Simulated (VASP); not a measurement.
# C in VASP: a series of runs, part 2 of 2

VASP 6.6.1. The steps go on from the part before.

## 3. Single point, PBE

INCAR

```
SYSTEM = C
  PREC = Accurate
  ENCUT = 520
  EDIFF = 1E-6
  ISMEAR = -1
  SIGMA = 0.02
  LREAL = .FALSE.
  LASPH = .TRUE.
  NELM = 120
  ALGO = Normal
  ISIF = 2
  LWAVE = .FALSE.
  LCHARG = .FALSE.
  GGA = PE
  NBANDS = 51
  GGA_COMPAT = .FALSE.
  NELMDL = -8
```

KPOINTS

```
Automatic mesh
0
G
  2 2 1
  0 0 0
```

POSCAR

```
C
1.0
    7.3980000000      0.0000000000      0.0000000000
   -3.6990000000      6.4068560000      0.0000000000
    0.0000000000      0.0000000000     12.0000000000
C
18
Direct
    0.0080582931      0.0041674107      0.0875750000
    0.2295952662      0.1122859637      0.0799333333
    0.0011680436      0.3354531458      0.0837000000
    0.2204132913      0.4406373422      0.0835416667
    0.0018366624      0.6714213649      0.0915916667
    0.2228103569      0.7788999784      0.0857833333
    0.3376690625      0.0023724585      0.0821166667
    0.5527388461      0.1055587951      0.0850666667
    0.3336507659      0.3352658465      0.0793750000
    0.5540375091      0.4427600683      0.0835666667
    0.3319422641      0.6693454637      0.0886416667
    0.5514101698      0.7735151219      0.0873000000
    0.6723705411      0.0018105604      0.0851833333
    0.8943246457      0.1118177153      0.0857500000
    0.6656093401      0.3334084612      0.0898916667
    0.8836516404      0.4416206639      0.0870416667
    0.6678476312      0.6697044541      0.0885166667
    0.8862227884      0.7810695293      0.0879250000
```

Potentials or basis: VASP PAW PBE potentials, release 64 (C).

Command:

```sh
cat potpaw_PBE.64/C/POTCAR > POTCAR
mpirun -np 1 vasp_std > vasp.out
```

OUTCAR:

```text
SYSTEM = C
   PREC = Accurate
   ENCUT = 520
   EDIFF = 1E-6
   ISMEAR = -1
   LREAL = .FALSE.
   LASPH = .TRUE.
   NELM = 120
   ISIF = 2
   GGA = PE
   NELMDL = -8

 ion  position               nearest neighbor table
   1  0.008  0.004  0.088-  14 1.42   2 1.42  18 1.43
   2  0.230  0.112  0.080-   7 1.40   1 1.42   9 1.43
   3  0.001  0.335  0.084-   4 1.41  14 1.43  16 1.43
   4  0.220  0.441  0.084-   9 1.40   3 1.41  11 1.47
   5  0.002  0.671  0.092-   6 1.42  18 1.44  16 1.47
   6  0.223  0.779  0.086-  11 1.40   5 1.42   7 1.43
[... 10 lines left out ...]
  17  0.668  0.670  0.089-  18 1.40  12 1.41  10 1.46
  18  0.886  0.781  0.088-  17 1.40   1 1.43   5 1.44

  LATTYP: Found a hexagonal cell.
 ALAT       =     7.3980000000
 C/A-ratio  =     1.6220600162

  Lattice vectors:

 A1 = (   7.3980000000,   0.0000000000,   0.0000000000)
 A2 = (  -3.6990000000,   6.4068560000,   0.0000000000)
 A3 = (   0.0000000000,   0.0000000000,  12.0000000000)

Analysis of symmetry for initial positions (statically):
=====================================================================
 Subroutine PRICEL returns:
 Original cell was already a primitive cell.

 Routine SETGRP: Setting up the symmetry group for a
 hexagonal supercell.

 Subroutine GETGRP returns: Found  1 space group operations
 (whereof  1 operations were pure point group operations)
 out of a pool of 24 trial point group operations.

The static configuration has the point symmetry C_1 .

Analysis of symmetry for dynamics (positions and initial velocities):
=====================================================================
 Subroutine PRICEL returns:
 Original cell was already a primitive cell.

 Routine SETGRP: Setting up the symmetry group for a
 hexagonal supercell.

 Subroutine GETGRP returns: Found  1 space group operations
 (whereof  1 operations were pure point group operations)
 out of a pool of 24 trial point group operations.

The dynamic configuration has the point symmetry C_1 .

 Subroutine INISYM returns: Found  1 space group operations
 (whereof  1 operations are pure point group operations),
 and found     1 'primitive' translations

----------------------------------------------------------------------------------------

                                     Primitive cell

  volume of cell :     568.7750

  direct lattice vectors                    reciprocal lattice vectors
     7.398000000  0.000000000  0.000000000     0.135171668  0.078041398  0.000000000
    -3.699000000  6.406856000  0.000000000     0.000000000  0.156082796  0.000000000
     0.000000000  0.000000000 12.000000000     0.000000000  0.000000000  0.083333333

  length of vectors
     7.398000000  7.398000054 12.000000000     0.156082797  0.156082796  0.083333333

  position of ions in fractional coordinates (direct lattice)
     0.008058293  0.004167411  0.087575000
     0.229595266  0.112285964  0.079933333
     0.001168044  0.335453146  0.083700000
     0.220413291  0.440637342  0.083541667
     0.001836662  0.671421365  0.091591667
[... 55 lines left out ...]

 Subroutine IBZKPT returns following result:
 ===========================================

 Found      4 irreducible k-points:

 Following reciprocal coordinates:
            Coordinates               Weight
  0.000000  0.000000  0.000000      1.000000
  0.500000  0.000000  0.000000      1.000000
  0.000000  0.500000  0.000000      1.000000
  0.500000  0.500000  0.000000      1.000000
   k-points           NKPTS =      4   k-points in BZ     NKDIM =      4   number of bands    NBANDS=     51
   number of dos      NEDOS =    301   number of ions     NIONS =     18
   total plane-waves  NPLWV = 282240
   dimension x,y,z NGX =    56 NGY =   56 NGZ =   90
   dimension x,y,z NGXF=   112 NGYF=  112 NGZF=  180
   ions per type =              18
   NGX,Y,Z   is equivalent  to a cutoff of  12.58, 12.58, 12.47 a.u.
   NGXF,Y,Z  is equivalent  to a cutoff of  25.17, 25.17, 24.94 a.u.
 SYSTEM =  C
   PREC   = accura    normal or accurate (medium, high low for compatibility)
   ISTART =      0    job   : 0-new  1-cont  2-samecut
   ICHARG =      2    charge: 1-file 2-atom 10-const
   ISPIN  =      1    spin polarized calculation?
   LNONCOLLINEAR =      F non collinear calculations
   LSORBIT =      F    spin-orbit coupling
   LASPH  =      T    aspherical Exc in radial PAW
   ENCUT  =  520.0 eV  38.22 Ry    6.18 a.u.  13.76 13.76 22.31*2*pi/ulx,y,z
   NELM   =    120;   NELMIN=  2; NELMDL= -8     # of ELM steps
   EDIFF  = 0.1E-05   stopping-criterion for ELM
   LREAL  =      F    real-space projection
   EDIFFG = 0.1E-04   stopping-criterion for IOM
   NSW    =      0    number of steps for IOM
   IBRION =     -1    ionic relax: 0-MD 1-quasi-New 2-CG
   NFREE  =      0    steps in history (QN), initial steepest desc. (CG)
   ISIF   =      2    stress and relaxation
   ISYM   =      2    0-nonsym 1-usesym 2-fastsym
   POTIM  = 0.5000    time-step for ionic-motion
   TEBEG  =    0.0;   TEEND  =   0.0 temperature during run
   PSTRESS=    0.0 pullay stress
   NELECT =      72.0000    total number of electrons
   NUPDOWN=      -1.0000    fix difference up-down
   EMIN   =  10.00;   EMAX   =-10.00  energy-range for DOS
   EFERMI =   0.00;   METHOD = LEGACY
   ISMEAR =    -1;   SIGMA  =   0.02  broadening in eV -4-tet -1-fermi 0-gaus
   EFERMI_NEDOS =   21; number of points for ismear=-14 and -15
   IALGO  =     38    algorithm
   IMIX   =      4    mixing-type and parameters
     AMIX     =   0.40;   BMIX     =  1.00
     AMIX_MAG =   1.60;   BMIX_MAG =  1.00
  volume/ion in A,a.u.               =      31.60       213.24
  Fermi-wavevector in a.u.,A,eV,Ry     =   0.822001  1.553356  9.193253  0.675685
  Thomas-Fermi vector in A             =   1.933259
   LORBIT       =      0    0 simple, 1 ext, 2 COOP (PROOUT), +10 PAW based schemes
   GGA     = PE    functional components
   LHFCALC =     F    Hartree Fock is set to
   AEXX    =    0.0000 exact exchange contribution
   IVDW    =     0    specifies the selected vdW correction
   LEPSILON=     F    determine dielectric tensor
   LRPA    =     F    only Hartree local field effects (RPA)
 non-spin polarized calculation
  energy-cutoff  :      520.00
  volume of cell :      568.78
 maximum number of plane-waves:     15363
 NGX is ok and might be reduce to    56

 number of electron      71.9999999 magnetization

 Free energy of the ion-electron system (eV)
  ---------------------------------------------------
  ext. energy  EPLUGINS =         0.00000000
  ---------------------------------------------------
  free energy    TOTEN  =      -165.24454531 eV

  energy without entropy =     -165.24434542  energy(sigma->0) =     -165.24444537

 E-fermi :  -1.7338     XC(G=0):  -3.5747

 val. band max:       -1.8676429411   @ k =   0.0000   0.0000   0.0000
 cond. band min:      -1.5980694235   @ k =   0.0000   0.0000   0.0000
 fundamental gap:      0.2695735175
 Fermi energy:        -1.7337835799

 k-point     1 :       0.0000    0.0000    0.0000
  band No.  band energies     occupation
      1     -21.2640      2.00000
      2     -18.8430      2.00000
      3     -18.7495      2.00000
      4     -18.6759      2.00000
      5     -18.6632      2.00000
      6     -18.6203      2.00000
[... 193 lines left out ...]
     47       4.1417      0.00000
     48       4.3447      0.00000
 [bands above 48 left out]

------------------------ aborting loop because EDIFF is reached ----------------------------------------

  FORCE on cell =-STRESS in cart. coord.  units (eV):
  Direction    XX          YY          ZZ          XY          YZ          ZX
  --------------------------------------------------------------------------------------
  -------------------------------------------------------------------------------------
  Total       -1.2486108      4.9378603     -0.2900111     -0.7836776     -0.1443827      0.0853457
  in kB       -3.5172007     13.9094144     -0.8169297     -2.2075344     -0.4067102      0.2404096
  external PRESSURE =       3.1917613 kB  Pullay stress =       0.0000000 kB

 VOLUME and BASIS-vectors are now :
 -----------------------------------------------------------------------------
  energy-cutoff  :      520.00
  volume of cell :      568.78
      direct lattice vectors                 reciprocal lattice vectors
     7.398000000  0.000000000  0.000000000     0.135171668  0.078041398  0.000000000
    -3.699000000  6.406856000  0.000000000     0.000000000  0.156082796  0.000000000
     0.000000000  0.000000000 12.000000000     0.000000000  0.000000000  0.083333333

 POSITION                                       TOTAL-FORCE (eV/Angst)
 -----------------------------------------------------------------------------------
      0.04420      0.02670      1.05090        -0.603535     -0.035700     -0.523449
      1.28320      0.71940      0.95920        -1.654274     -0.141121      0.397333
     -1.23220      2.14920      1.00440        -0.323727     -0.310422      0.191196
      0.00070      2.82310      1.00250        -0.786679      1.621337      0.072528
     -2.47000      4.30170      1.09910        -0.740454     -0.945425     -0.858731
     -1.23280      4.99030      1.02940        -0.788873     -0.282138      0.368530
[... 10 lines left out ...]
      2.46350      4.29070      1.06220        -0.489960     -1.023727     -0.354003
      3.66710      5.00420      1.05510         1.971301     -0.381233      0.456223
 -----------------------------------------------------------------------------------
    total drift:                               -0.000024     -0.000186     -0.000030

  FREE ENERGIE OF THE ION-ELECTRON SYSTEM (eV)
  ---------------------------------------------------
  free  energy   TOTEN  =      -165.2445453094 eV

  energy  without entropy=     -165.2443454241  energy(sigma->0) =     -165.24444537
```

Wall time 4.4 min (1 thread of Intel Xeon (Emerald Rapids), shared host); peak memory 0.58 GiB.

Results:

| Quantity | Value |
| --- | --- |
| Free energy | -165.2445 eV |
| Largest force | 2.431 eV/Å |

Forces on the atoms (eV/Å):
```
C   -0.604 -0.036 -0.523
C   -1.654 -0.141  0.397
C   -0.324 -0.310  0.191
C   -0.787  1.621  0.073
C   -0.740 -0.945 -0.859
C   -0.789 -0.282  0.369
C   -0.241 -0.830  0.090
C    1.740  1.697  0.028
C    0.972 -0.201  0.255
C    0.111  0.798  0.493
C    0.889 -1.257 -0.465
C    0.494  1.525  0.003
C   -0.805 -0.825  0.252
C   -0.748 -0.032 -0.098
C   -0.260 -0.716 -0.794
C    1.266  1.338  0.486
C   -0.490 -1.024 -0.354
C    1.971 -0.381  0.456
```

Caveat: the k points lie up to 0.49 Å⁻¹ apart; there is no dipole correction, which matters where the two faces differ.

## 4. Single point, PBE

INCAR

```
PREC = Accurate ; ENCUT = 520
EDIFF = 1E-6 ; ISMEAR = -1
SIGMA = 0.02 ; LREAL = False
LASPH = True ; NELM = 120
ALGO = Normal ; ISIF = 2
LWAVE = False ; LCHARG = False
GGA = PE ; NBANDS = 51
GGA_COMPAT = False ; NELMDL = -8
```

KPOINTS

```
Automatic mesh
0
Gamma
  2 2 1
```

POSCAR

```
C
1.0
    7.3980000000      0.0000000000      0.0000000000
   -3.6990000000      6.4068560000      0.0000000000
    0.0000000000      0.0000000000     12.0000000000
C
18
Direct
   -0.0001478685     -0.0005931146      0.0846083333
    0.2245595667      0.1150018043      0.0848333333
    0.0028633220      0.3324095313      0.0875000000
    0.2287688521      0.4459129408      0.0859083333
    0.0139673840      0.6702975687      0.0868083333
    0.2318346421      0.7831610387      0.0873083333
    0.3345396131      0.0017637356      0.0874416667
    0.5550691928      0.1145179476      0.0879083333
    0.3398395372      0.3352346299      0.0840250000
    0.5608823590      0.4482853993      0.0878833333
    0.3396442879      0.6703131770      0.0863916667
    0.5606789651      0.7810227044      0.0937166667
    0.6721433712      0.0060872291      0.0955666667
    0.8897808670      0.1148145050      0.0871750000
    0.6746928065      0.3360306522      0.0850083333
    0.8928526193      0.4456944248      0.0893416667
    0.6770193345      0.6733411833      0.0893750000
    0.8958771071      0.7809134465      0.0919500000
```

Command:

```sh
cat potpaw_PBE.64/C/POTCAR > POTCAR
mpirun -np 1 vasp_std > vasp.out
```

Run time: 4.1 min. Hardware: 1 thread of Intel Xeon (Emerald Rapids), shared host; peak memory 0.58 GiB.

It converged, with:

```
Free energy   : -165.2531 eV
Largest force : 2.236 eV/Å
```

Forces on the atoms (eV/Å):
```
C    1.037  1.380  0.516
C   -0.443 -1.041 -0.132
C    0.936  1.378 -0.129
C   -1.477  0.407 -0.141
C   -2.103 -0.531  0.542
C   -0.864 -0.677 -0.069
C    0.612  1.004 -0.106
C    1.170  0.088  0.336
C    0.113  0.455  0.305
C    0.487  0.395 -0.470
C    1.304 -0.749  0.464
C    0.083  0.726 -0.419
C   -0.853 -1.116 -0.801
C    0.642 -0.878  0.371
C   -1.511  0.102  0.506
C    0.982  0.789 -0.447
C   -0.735 -1.545  0.511
C    0.622 -0.187 -0.836
```

Caveat: the k points lie up to 0.49 Å⁻¹ apart; there is no dipole correction, which matters where the two faces differ.

## 5. Overview

| cell | largest force (eV/Å) |
| --- | --- |
| as given, atomic positions A | 2.60 |
| as given, atomic positions B | 2.43 |
| as given, atomic positions C | 2.24 |

Alike in all rows: task single point; level PBE; potentials or basis VASP PAW PBE potentials, release 64 (C); no spin polarisation; k mesh 2 × 2 × 1; cutoff (eV) 520; smearing fermi-dirac 0.02 eV.

Caveats: all runs use coarse meshes; there is no dipole correction, which matters where the two faces differ.

Absolute energies hang on the potentials; compare differences alone.
